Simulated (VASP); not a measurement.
Crystal: Ho2O.

```
CELL_PARAMETERS angstrom
2.82035 -2.27021 0.00000
2.82035 2.27021 0.00000
-1.90082 0.00000 5.34097
ATOMIC_POSITIONS crystal
Ho 0.65134 0.65134 0.21767
Ho 0.14471 0.14471 0.56190
O 0.13374 0.13374 0.11560
```

The cell was generated, and may not be a known phase.

| Item | Value |
| --- | --- |
| Program | VASP 6.6.1 |
| Task | relaxation of cell and atoms |
| Functional | PBE |
| Potentials or basis | VASP PAW PBE potentials, release 64 (Ho_3, O), 4f in core |
| Cutoff | 600 eV |
| k mesh | 6 × 6 × 4 |
| Occupations | gaussian, width 0.2 eV |
| Spin | no spin polarisation |

At the start: pressure -0.6 GPa; volume 22.80 Å³/atom.

Where does the relaxation end?

Over 15 steps the energy falls by 913.1 meV/atom and the volume is 19.18 Å³/atom (-15.9 %); space group Cm (No. 8, to 0.1 Å) before, P4/mmm (No. 123, to 0.1 Å).

The path:
```
step  energy change (eV)  largest force (eV/Å)  pressure (GPa)  volume (Å³)
   1              0.0000                4.1935           -0.57        68.39
   2             -1.8502                1.7103           -3.96        66.87
   3             -2.0823                1.3830           -4.13        65.95
   4             -2.0604                1.8675           -2.91        63.51
   5             -2.1433                1.4875           -3.85        65.00
   6             -2.4541                1.1749            1.02        59.44
   7             -2.4957                0.9688            4.94        56.57
   8             -2.6413                0.9010            0.50        58.09
   9             -2.6414                0.9179            0.36        58.16
  10             -2.6968                0.5547           -0.88        58.63
  11             -2.7227                0.1240           -2.11        59.24
  12             -2.7281                0.2052            1.79        56.52
  13             -2.7357                0.1198            0.02        57.67
  14             -2.7380                0.0908            0.01        57.61
  15             -2.7394                0.0531            0.08        57.54
```

Final structure:
```
Ho O
1.0
     2.36408   -2.39706    0.40652
     2.36408    2.39706    0.40652
    -0.87601    0.00000    4.92642
Ho O
2 1
Cartesian
  2.9293 0.0000 1.1635
  0.1235 0.0000 3.2229
  0.5592 0.0000 0.7796
```

Caveat: the volume moved by over 15 % at a fixed basis, so the end points are rough; the run has no spin polarisation; the relaxation stopped at a loose force limit of 0.08 eV/Å, so its end isn't a converged minimum.

The PBE cell relaxation behind this (3 atoms in its input) took 16 min on one MPI rank of Intel Xeon Platinum 8259CL (Skylake/Cascade Lake). The command was `mpirun -np 1 vasp_std > vasp.out`. The host was shared with other jobs, which can slow a run.
